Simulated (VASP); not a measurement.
# TiC (Fm-3m) in VASP: single point with PBE

Aim: the single point of TiC with PBE.

All numbers are computed with VASP 6.6.1; they aren't measurements. Logs are shortened: lines on timing, memory, paths and dates and some standing lists are left out, and cuts for length are marked.

### Step 1. The cell of the first run

It takes space group Fm-3m (No. 225, cubic). The conventional cell has a = 4.333 Å, b = 4.333 Å, c = 4.333 Å, α = 90.00°, β = 90.00°, γ = 90.00°. Ti (site symmetry m-3m) has 6 C at 2.17 Å within 2.9 Å. C (site symmetry m-3m) has 6 Ti at 2.17 Å within 2.9 Å.

### Step 2. Single point, PBE

File INCAR:

```
SYSTEM = TiC
PREC     = Accurate       ! precision mode
ENCUT    = 600            ! plane-wave cutoff, eV
EDIFF    = 1E-6           ! SCF threshold, eV
ISMEAR   = 0              ! smearing method
SIGMA    = 0.1            ! smearing width, eV
LREAL    = .False.        ! projectors in reciprocal space
LASPH    = .True.         ! aspherical terms in the spheres
NELM     = 120            ! most SCF steps
ALGO     = Normal         ! electronic algorithm
ISIF     = 2              ! what is computed and relaxed
LWAVE    = .False.        ! write WAVECAR
LCHARG   = .False.        ! write CHGCAR
GGA      = PE             ! functional
NBANDS   = 15             ! bands
GGA_COMPAT= .False.
```

File KPOINTS:

```
regular mesh
0
Gamma
  12 12 12
  0 0 0
```

File POSCAR:

```
TiC
1.0
    3.0637370533      0.0000000000      0.0000000000
    1.5318685266      2.6532741186      0.0000000000
    1.5318685266      0.8844247062      2.5015308288
Ti C
1 1
Direct
    0.0000000000      0.0000000000      0.0000000000
    0.5000000000      0.5000000000      0.5000000000
```

Potentials or basis: VASP PAW PBE potentials, release 64 (Ti_sv, C).

Started as:

```console
cat potpaw_PBE.64/Ti_sv/POTCAR potpaw_PBE.64/C/POTCAR > POTCAR
mpirun -np 1 vasp_std > vasp.out
```

OUTCAR:

```text
SYSTEM = TiC
   PREC = Accurate
   ENCUT = 600
   EDIFF = 1E-6
   ISMEAR = 0
   LREAL = .False.
   LASPH = .True.
   NELM = 120
   ISIF = 2
   GGA = PE

 ion  position               nearest neighbor table
   1  0.000  0.000  0.000-   2 2.17   2 2.17   2 2.17   2 2.17   2 2.17   2 2.17
   2  0.500  0.500  0.500-   1 2.17   1 2.17   1 2.17   1 2.17   1 2.17   1 2.17

  LATTYP: Found a face centered cubic cell.
 ALAT       =     4.3327784922

  Lattice vectors:

 A1 = (   3.0637370533,   0.0000000000,   0.0000000000)
 A2 = (   1.5318685266,   2.6532741186,   0.0000000000)
 A3 = (   1.5318685266,   0.8844247062,   2.5015308288)

Analysis of symmetry for initial positions (statically):
=====================================================================
 Subroutine PRICEL returns:
 Original cell was already a primitive cell.

 Routine SETGRP: Setting up the symmetry group for a
 face centered cubic supercell.

 Subroutine GETGRP returns: Found 48 space group operations
 (whereof 48 operations were pure point group operations)
 out of a pool of 48 trial point group operations.

The static configuration has the point symmetry O_h .

Analysis of symmetry for dynamics (positions and initial velocities):
=====================================================================
 Subroutine PRICEL returns:
 Original cell was already a primitive cell.

 Routine SETGRP: Setting up the symmetry group for a
 face centered cubic supercell.

 Subroutine GETGRP returns: Found 48 space group operations
 (whereof 48 operations were pure point group operations)
 out of a pool of 48 trial point group operations.

The dynamic configuration has the point symmetry O_h .

 Subroutine INISYM returns: Found 48 space group operations
 (whereof 48 operations are pure point group operations),
 and found     1 'primitive' translations

----------------------------------------------------------------------------------------

                                     Primitive cell

  volume of cell :      20.3348

  direct lattice vectors                    reciprocal lattice vectors
     3.063737053  0.000000000  0.000000000     0.326398768 -0.188446417 -0.133251739
     1.531868527  2.653274119  0.000000000     0.000000000  0.376892833 -0.133251739
     1.531868527  0.884424706  2.501530829     0.000000000  0.000000000  0.399755217

  length of vectors
     3.063737053  3.063737053  3.063737053     0.399755217  0.399755217  0.399755217

  position of ions in fractional coordinates (direct lattice)
     0.000000000  0.000000000  0.000000000
     0.500000000  0.500000000  0.500000000

  ion indices of the primitive-cell ions
   primitive index   ion index
                 1           1
                 2           2

----------------------------------------------------------------------------------------
[... 87 lines left out ...]
   IALGO  =     38    algorithm
   IMIX   =      4    mixing-type and parameters
     AMIX     =   0.40;   BMIX     =  1.00
     AMIX_MAG =   1.60;   BMIX_MAG =  1.00
  volume/ion in A,a.u.               =      10.17        68.61
  Fermi-wavevector in a.u.,A,eV,Ry     =   1.511361  2.856059 31.078610  2.284213
  Thomas-Fermi vector in A             =   2.621429
   LORBIT       =      0    0 simple, 1 ext, 2 COOP (PROOUT), +10 PAW based schemes
   GGA     = PE    functional components
   LHFCALC =     F    Hartree Fock is set to
   AEXX    =    0.0000 exact exchange contribution
   IVDW    =     0    specifies the selected vdW correction
   LEPSILON=     F    determine dielectric tensor
   LRPA    =     F    only Hartree local field effects (RPA)
 non-spin polarized calculation
 Gauss-broadening in eV      SIGMA  =   0.10
  energy-cutoff  :      600.00
  volume of cell :       20.33
 maximum number of plane-waves:       700
   NGX = 13   NGY = 13   NGZ = 13

 number of electron      16.0000000 magnetization

 Free energy of the ion-electron system (eV)
  ---------------------------------------------------
  ext. energy  EPLUGINS =         0.00000000
  ---------------------------------------------------
  free energy    TOTEN  =       -18.71081180 eV

  energy without entropy =      -18.70930441  energy(sigma->0) =      -18.71005810

 E-fermi :   9.4459     XC(G=0): -12.6929

 val. band max:        9.4067937321   @ k =   0.1667   0.1667   0.0000
 cond. band min:       9.5081476572   @ k =   0.4167   0.3333   0.0000
 fundamental gap:      0.1013539251
 Fermi energy:         9.4458895478

 k-point     1 :       0.0000    0.0000    0.0000
  band No.  band energies     occupation
      1     -47.1914      2.00000
      2     -23.2165      2.00000
      3     -23.2165      2.00000
      4     -23.2165      2.00000
      5      -2.9904      2.00000
      6      10.0938      0.00000
      7      10.0938      0.00000
      8      10.0938      0.00000
      9      11.0777      0.00000
     10      11.0777      0.00000
     11      11.0777      0.00000
     12      11.1113      0.00000
     13      11.1113      0.00000
     14      19.8704      0.00000
[... 401 lines left out ...]
      2     -23.6600      2.00000
      3     -23.3536      2.00000
      4     -23.2824      2.00000
      5       0.2661      2.00000
      6       4.1913      2.00000
      7       6.4692      2.00000
      8       6.7502      2.00000
      9      12.1245      0.00000
     10      12.1937      0.00000
     11      13.2474      0.00000
     12      16.0117      0.00000
     13      16.9922      0.00000
     14      19.4532      0.00000
     15      23.6801      0.00000

 [... further k-points ...]

------------------------ aborting loop because EDIFF is reached ----------------------------------------

  FORCE on cell =-STRESS in cart. coord.  units (eV):
  Direction    XX          YY          ZZ          XY          YZ          ZX
  --------------------------------------------------------------------------------------
  -------------------------------------------------------------------------------------
  Total        0.0126627      0.0126627      0.0126627     -0.0000000      0.0000000     -0.0000000
  in kB        0.9976943      0.9976943      0.9976943     -0.0000000      0.0000000     -0.0000000
  external PRESSURE =       0.9976943 kB  Pullay stress =       0.0000000 kB

 VOLUME and BASIS-vectors are now :
 -----------------------------------------------------------------------------
  energy-cutoff  :      600.00
  volume of cell :       20.33
      direct lattice vectors                 reciprocal lattice vectors
     3.063737053  0.000000000  0.000000000     0.326398768 -0.188446417 -0.133251739
     1.531868527  2.653274119  0.000000000     0.000000000  0.376892833 -0.133251739
     1.531868527  0.884424706  2.501530829     0.000000000  0.000000000  0.399755217

 POSITION                                       TOTAL-FORCE (eV/Angst)
 -----------------------------------------------------------------------------------
      0.00000      0.00000      0.00000        -0.000000     -0.000000      0.000000
      3.06374      1.76885      1.25077         0.000000      0.000000      0.000000
 -----------------------------------------------------------------------------------
    total drift:                               -0.000000      0.000000      0.000000

  FREE ENERGIE OF THE ION-ELECTRON SYSTEM (eV)
  ---------------------------------------------------
  free  energy   TOTEN  =       -18.7108117956 eV

  energy  without entropy=      -18.7093044066  energy(sigma->0) =      -18.71005810
```

stdout:

```text
POSCAR found type information on POSCAR TiC
 POSCAR found :  2 types and       2 ions
 scaLAPACK will be used
 LDA part: xc-table for (Slater+PW92), standard interpolation
 POSCAR, INCAR and KPOINTS ok, starting setup
 FFT: planning ... GRIDC
 FFT: planning ... GRID_SOFT
 FFT: planning ... GRID
 WAVECAR not read
 entering main loop
```

Run time: 22 s. Hardware: 1 thread of Intel Xeon 8481C, shared host; peak memory 0.16 GiB.

Results:

| Property | Result |
| --- | --- |
| Free energy | -18.7108 eV |
| Pressure | 0.1 GPa |
| Band gap on the k mesh | zero (bands 8 and 9 overlap by 1.10 eV) |

The gap in the log of VASP goes by the Fermi energy; the results here count the filled bands.